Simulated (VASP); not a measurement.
# GaN (P6_3mc) in VASP: further runs

Aim: see how the results for GaN move with the level of theory and the settings. Levels: PBE, r2SCAN. Tasks: single point.

All numbers are computed with VASP 6.6.1; they aren't measurements. Logs are shortened: lines on timing, memory, paths and dates and some standing lists are left out, and cuts for length are marked.

**1. The cell of the first run**

The structure is hexagonal, space group P6_3mc (No. 186). Conventional cell: a = 3.182 Å, b = 3.182 Å, c = 10.377 Å, α = 90.00°, β = 90.00°, γ = 120.00°. Within 2.6 Å of Ga (site symmetry 3m) lie 4 N at 1.95 Å. Ga (site symmetry 3m) has 4 N at 1.95 Å within 2.6 Å. Within 2.6 Å of N (site symmetry 3m) lie 4 Ga at 1.95 Å. N (site symmetry 3m) has 4 Ga at 1.95 Å within 2.6 Å.

**2. Single point, PBE**

INCAR

```
  PREC = Accurate
  ENCUT = 520
  EDIFF = 1E-6
  ISMEAR = 0
  SIGMA = 0.01
  LREAL = F
  LASPH = T
  NELM = 80
  ALGO = Normal
  ISIF = 2
  LWAVE = F
  LCHARG = F
  GGA = PE
  NBANDS = 46
```

KPOINTS

```
Automatic mesh
0
Gamma
  12 12 4
```

POSCAR

```
GaN
1.0
    3.1816940850      0.0000000000      0.0000000000
   -1.5908470425      2.7554279047      0.0000000000
    0.0000000000      0.0000000000     10.3772903077
Ga N
4 4
Direct
    0.0000000000      0.0000000000     -0.0003613151
    0.3333333333      0.6666666667      0.2499322523
    0.0000000000      0.0000000000      0.4996386849
    0.6666666667      0.3333333333      0.7499322523
    0.0000000000      0.0000000000      0.1876438561
    0.3333333333      0.6666666667      0.4377852066
    0.0000000000      0.0000000000      0.6876438561
    0.6666666667      0.3333333333      0.9377852066
```

Potentials or basis: VASP PAW PBE potentials, release 64 (Ga_d, N).

Command:

```
$ cat potpaw_PBE.64/Ga_d/POTCAR potpaw_PBE.64/N/POTCAR > POTCAR
$ mpirun -np 1 vasp_std > vasp.out
```

OUTCAR:

```text
PREC = Accurate
   ENCUT = 520
   EDIFF = 1E-6
   ISMEAR = 0
   LREAL = F
   LASPH = T
   NELM = 80
   ISIF = 2
   GGA = PE

 ion  position               nearest neighbor table
   1  0.000  0.000  1.000-   8 1.95   8 1.95   8 1.95   5 1.95
   2  0.333  0.667  0.250-   5 1.95   5 1.95   5 1.95   6 1.95
   3  0.000  0.000  0.500-   6 1.95   6 1.95   6 1.95   7 1.95
   4  0.667  0.333  0.750-   7 1.95   7 1.95   7 1.95   8 1.95
   5  0.000  0.000  0.188-   2 1.95   2 1.95   2 1.95   1 1.95
   6  0.333  0.667  0.438-   3 1.95   3 1.95   3 1.95   2 1.95
   7  0.000  0.000  0.688-   4 1.95   4 1.95   4 1.95   3 1.95
   8  0.667  0.333  0.938-   1 1.95   1 1.95   1 1.95   4 1.95

  LATTYP: Found a hexagonal cell.
 ALAT       =     3.1816940850
 C/A-ratio  =     3.2615613037

  Lattice vectors:

 A1 = (   3.1816940850,   0.0000000000,   0.0000000000)
 A2 = (  -1.5908470425,   2.7554279047,   0.0000000000)
 A3 = (   0.0000000000,   0.0000000000,  10.3772903077)

Analysis of symmetry for initial positions (statically):
=====================================================================
 Subroutine PRICEL returns:
 Original cell was already a primitive cell.

 Routine SETGRP: Setting up the symmetry group for a
 hexagonal supercell.

 Subroutine GETGRP returns: Found 12 space group operations
 (whereof  6 operations were pure point group operations)
 out of a pool of 24 trial point group operations.

The static configuration has the point symmetry C_3v.
 The point group associated with its full space group is C_6v.

Analysis of symmetry for dynamics (positions and initial velocities):
=====================================================================
 Subroutine PRICEL returns:
 Original cell was already a primitive cell.

 Routine SETGRP: Setting up the symmetry group for a
 hexagonal supercell.

 Subroutine GETGRP returns: Found 12 space group operations
 (whereof  6 operations were pure point group operations)
 out of a pool of 24 trial point group operations.

The dynamic configuration has the point symmetry C_3v.
 The point group associated with its full space group is C_6v.

 Subroutine INISYM returns: Found 12 space group operations
 (whereof  6 operations are pure point group operations),
 and found     1 'primitive' translations

----------------------------------------------------------------------------------------

                                     Primitive cell

  volume of cell :      90.9770

  direct lattice vectors                    reciprocal lattice vectors
     3.181694085  0.000000000  0.000000000     0.314297972  0.181460019  0.000000000
    -1.590847043  2.755427905  0.000000000     0.000000000  0.362920038  0.000000000
     0.000000000  0.000000000 10.377290308     0.000000000  0.000000000  0.096364270

  length of vectors
     3.181694085  3.181694085 10.377290308     0.362920038  0.362920038  0.096364270

  position of ions in fractional coordinates (direct lattice)
     0.000000000  0.000000000  0.999638685
     0.333333333  0.666666667  0.249932252
     0.000000000  0.000000000  0.499638685
     0.666666667  0.333333333  0.749932252
     0.000000000  0.000000000  0.187643856
     0.333333333  0.666666667  0.437785207
     0.000000000  0.000000000  0.687643856
     0.666666667  0.333333333  0.937785207

  ion indices of the primitive-cell ions
   primitive index   ion index
                 1           1
                 2           2
                 3           3
                 4           4
                 5           5
                 6           6
                 7           7
                 8           8

----------------------------------------------------------------------------------------

 KPOINTS: Automatic mesh

Automatic generation of k-mesh.
 Grid dimensions read from file:
 generate k-points for:   12   12    4

 Generating k-lattice:

  Cartesian coordinates                     Fractional coordinates (reciprocal lattice)
     0.026191498  0.015121668  0.000000000     0.083333333  0.000000000  0.000000000
     0.000000000  0.030243337  0.000000000     0.000000000  0.083333333  0.000000000
     0.000000000  0.000000000  0.024091067     0.000000000  0.000000000  0.250000000

  Length of vectors
     0.030243337  0.030243337  0.024091067

  Shift w.r.t. Gamma in fractional coordinates (k-lattice)
     0.000000000  0.000000000  0.000000000

 Subroutine IBZKPT returns following result:
 ===========================================

 Found     57 irreducible k-points:

 Following reciprocal coordinates:
            Coordinates               Weight
  0.000000  0.000000  0.000000      1.000000
  0.083333 -0.000000  0.000000      6.000000
  0.166667  0.000000  0.000000      6.000000
  0.250000 -0.000000  0.000000      6.000000
  0.333333  0.000000  0.000000      6.000000
  0.416667  0.000000  0.000000      6.000000
[... 16 lines left out ...]
  0.250000 -0.000000  0.250000     12.000000
  0.333333  0.000000  0.250000     12.000000
 [... further k-points ...]
   k-points           NKPTS =     57   k-points in BZ     NKDIM =     57   number of bands    NBANDS=     46
   number of dos      NEDOS =    301   number of ions     NIONS =      8
   total plane-waves  NPLWV =  46080
   dimension x,y,z NGX =    24 NGY =   24 NGZ =   80
   dimension x,y,z NGXF=    48 NGYF=   48 NGZF=  160
   ions per type =               4   4
   NGX,Y,Z   is equivalent  to a cutoff of  12.54, 12.54, 12.82 a.u.
   NGXF,Y,Z  is equivalent  to a cutoff of  25.08, 25.08, 25.63 a.u.
 SYSTEM =  unknown system
   PREC   = accura    normal or accurate (medium, high low for compatibility)
   ISTART =      0    job   : 0-new  1-cont  2-samecut
   ICHARG =      2    charge: 1-file 2-atom 10-const
   ISPIN  =      1    spin polarized calculation?
   LNONCOLLINEAR =      F non collinear calculations
   LSORBIT =      F    spin-orbit coupling
   LASPH  =      T    aspherical Exc in radial PAW
   ENCUT  =  520.0 eV  38.22 Ry    6.18 a.u.   5.92  5.92 19.29*2*pi/ulx,y,z
   NELM   =     80;   NELMIN=  2; NELMDL= -5     # of ELM steps
   EDIFF  = 0.1E-05   stopping-criterion for ELM
   LREAL  =      F    real-space projection
   EDIFFG = 0.1E-04   stopping-criterion for IOM
   NSW    =      0    number of steps for IOM
   IBRION =     -1    ionic relax: 0-MD 1-quasi-New 2-CG
   NFREE  =      0    steps in history (QN), initial steepest desc. (CG)
   ISIF   =      2    stress and relaxation
   ISYM   =      2    0-nonsym 1-usesym 2-fastsym
   POTIM  = 0.5000    time-step for ionic-motion
   TEBEG  =    0.0;   TEEND  =   0.0 temperature during run
   PSTRESS=    0.0 pullay stress
   NELECT =      72.0000    total number of electrons
   NUPDOWN=      -1.0000    fix difference up-down
   EMIN   =  10.00;   EMAX   =-10.00  energy-range for DOS
   EFERMI =   0.00;   METHOD = LEGACY
   ISMEAR =     0;   SIGMA  =   0.01  broadening in eV -4-tet -1-fermi 0-gaus
   EFERMI_NEDOS =   21; number of points for ismear=-14 and -15
   IALGO  =     38    algorithm
   IMIX   =      4    mixing-type and parameters
     AMIX     =   0.40;   BMIX     =  1.00
     AMIX_MAG =   1.60;   BMIX_MAG =  1.00
  volume/ion in A,a.u.               =      11.37        76.74
  Fermi-wavevector in a.u.,A,eV,Ry     =   1.514288  2.861590 31.199091  2.293069
  Thomas-Fermi vector in A             =   2.623966
   LORBIT       =      0    0 simple, 1 ext, 2 COOP (PROOUT), +10 PAW based schemes
   GGA     = PE    functional components
   LHFCALC =     F    Hartree Fock is set to
   AEXX    =    0.0000 exact exchange contribution
   IVDW    =     0    specifies the selected vdW correction
   LEPSILON=     F    determine dielectric tensor
   LRPA    =     F    only Hartree local field effects (RPA)
 non-spin polarized calculation
 Gauss-broadening in eV      SIGMA  =   0.01
  energy-cutoff  :      520.00
  volume of cell :       90.98
 maximum number of plane-waves:      2484
 NGX is ok and might be reduce to    24

 number of electron      71.9999984 magnetization

 Free energy of the ion-electron system (eV)
  ---------------------------------------------------
  ext. energy  EPLUGINS =         0.00000000
  ---------------------------------------------------
  free energy    TOTEN  =       -48.57576101 eV

  energy without entropy =      -48.57576101  energy(sigma->0) =      -48.57576101

 E-fermi :   5.4343     XC(G=0): -11.6971

 val. band max:        5.3570530869   @ k =   0.0000   0.0000   0.0000
 cond. band min:       7.2064977535   @ k =   0.0000   0.0000   0.0000
 fundamental gap:      1.8494446666
 Fermi energy:         5.4342728880

 k-point     1 :       0.0000    0.0000    0.0000
  band No.  band energies     occupation
      1     -10.6449      2.00000
      2     -10.0901      2.00000
      3     -10.0771      2.00000
      4      -9.7126      2.00000
      5      -8.0869      2.00000
      6      -8.0801      2.00000
[... 38 lines left out ...]
     45      15.5015      0.00000
     46      15.5304      0.00000

 k-point     2 :       0.0833   -0.0000    0.0000
  band No.  band energies     occupation
      1     -10.5753      2.00000
      2     -10.0452      2.00000
      3     -10.0332      2.00000
      4      -9.6936      2.00000
      5      -8.0795      2.00000
      6      -8.0701      2.00000
[... 38 lines left out ...]
     45      15.3171      0.00000
     46      15.6115      0.00000

 k-point     3 :       0.1667    0.0000    0.0000
  band No.  band energies     occupation
      1     -10.3858      2.00000
      2      -9.9296      2.00000
      3      -9.9204      2.00000
      4      -9.6470      2.00000
      5      -8.0576      2.00000
      6      -8.0452      2.00000
[... 38 lines left out ...]
     45      14.9880      0.00000
     46      15.7170      0.00000

 k-point     4 :       0.2500   -0.0000    0.0000
  band No.  band energies     occupation
      1     -10.1345      2.00000
      2      -9.7913      2.00000
      3      -9.7860      2.00000
      4      -9.5953      2.00000
      5      -8.0331      2.00000
      6      -8.0188      2.00000
[... 920 lines left out ...]
     45      15.1323      0.00000
     46      15.6284      0.00000

 k-point    23 :       0.2500   -0.0000    0.2500
  band No.  band energies     occupation
      1     -10.1038      2.00000
      2      -9.9047      2.00000
      3      -9.6961      2.00000
      4      -9.6048      2.00000
      5      -8.0297      2.00000
      6      -8.0136      2.00000
[... 38 lines left out ...]
     45      15.0482      0.00000
     46      15.6222      0.00000

 k-point    24 :       0.3333    0.0000    0.2500
  band No.  band energies     occupation
      1      -9.8856      2.00000
      2      -9.7532      2.00000
      3      -9.6204      2.00000
      4      -9.5635      2.00000
      5      -8.0191      2.00000
      6      -8.0068      2.00000
[... 38 lines left out ...]
     45      14.8672      0.00000
     46      15.8471      0.00000

 [... further k-points ...]

------------------------ aborting loop because EDIFF is reached ----------------------------------------

  FORCE on cell =-STRESS in cart. coord.  units (eV):
  Direction    XX          YY          ZZ          XY          YZ          ZX
  --------------------------------------------------------------------------------------
  -------------------------------------------------------------------------------------
  Total        3.5314701      3.5314701      3.5718172      0.0000000      0.0000000      0.0000000
  in kB       62.1920224     62.1920224     62.9025673      0.0000000      0.0000000      0.0000000
  external PRESSURE =      62.4288707 kB  Pullay stress =       0.0000000 kB

 VOLUME and BASIS-vectors are now :
 -----------------------------------------------------------------------------
  energy-cutoff  :      520.00
  volume of cell :       90.98
      direct lattice vectors                 reciprocal lattice vectors
     3.181694085  0.000000000  0.000000000     0.314297972  0.181460019  0.000000000
    -1.590847043  2.755427905  0.000000000     0.000000000  0.362920038  0.000000000
     0.000000000  0.000000000 10.377290308     0.000000000  0.000000000  0.096364270

 POSITION                                       TOTAL-FORCE (eV/Angst)
 -----------------------------------------------------------------------------------
      0.00000      0.00000     10.37354        -0.000000     -0.000000      0.006051
     -0.00000      1.83695      2.59362         0.000000     -0.000000     -0.001176
      0.00000      0.00000      5.18490        -0.000000     -0.000000      0.006051
      1.59085      0.91848      7.78226        -0.000000      0.000000     -0.001176
      0.00000      0.00000      1.94723         0.000000     -0.000000     -0.004931
     -0.00000      1.83695      4.54302        -0.000000     -0.000000      0.000055
      0.00000      0.00000      7.13588        -0.000000      0.000000     -0.004931
      1.59085      0.91848      9.73167         0.000000      0.000000      0.000055
 -----------------------------------------------------------------------------------
    total drift:                               -0.000001     -0.000002     -0.001510

  FREE ENERGIE OF THE ION-ELECTRON SYSTEM (eV)
  ---------------------------------------------------
  free  energy   TOTEN  =       -48.5757610071 eV

  energy  without entropy=      -48.5757610071  energy(sigma->0) =      -48.57576101
```

It took 6.7 min on 1 thread of Intel Xeon 8259CL, shared host; peak memory 0.31 GiB.

What came out:

* Free energy: -48.5758 eV
* Pressure: 6.2 GPa
* Largest force: 0.006 eV/Å
* Band gap on the k mesh: 1.85 eV

Forces in eV/Å, atoms in the order of the input:
```
Ga   0.000  0.000  0.006
Ga   0.000  0.000 -0.001
Ga   0.000  0.000  0.006
Ga   0.000  0.000 -0.001
N    0.000  0.000 -0.005
N    0.000  0.000  0.000
N    0.000  0.000 -0.005
N    0.000  0.000  0.000
```

Levels at points of the mesh, in eV from the valence-band top:
```csv
k point,band 33,band 34,band 35,band 36,band 37,band 38,band 39,band 40
"(0.00, 0.00, 0.00)",-0.51,-0.02,0.00,0.00,1.85,4.03,4.35,4.48
"(0.50, 0.00, 0.00)",-1.93,-1.87,-1.29,-0.99,3.79,4.09,5.37,5.77
"(0.00, 0.00, 0.50)",-0.16,-0.16,-0.16,-0.16,3.02,3.02,4.50,4.50
"(0.50, 0.00, 0.50)",-1.88,-1.88,-1.29,-1.29,4.41,4.41,5.17,5.17
```

Caveat: the cell stands under pressure. A k mesh can miss the band edges.

(Continued in part 2 of 2.)
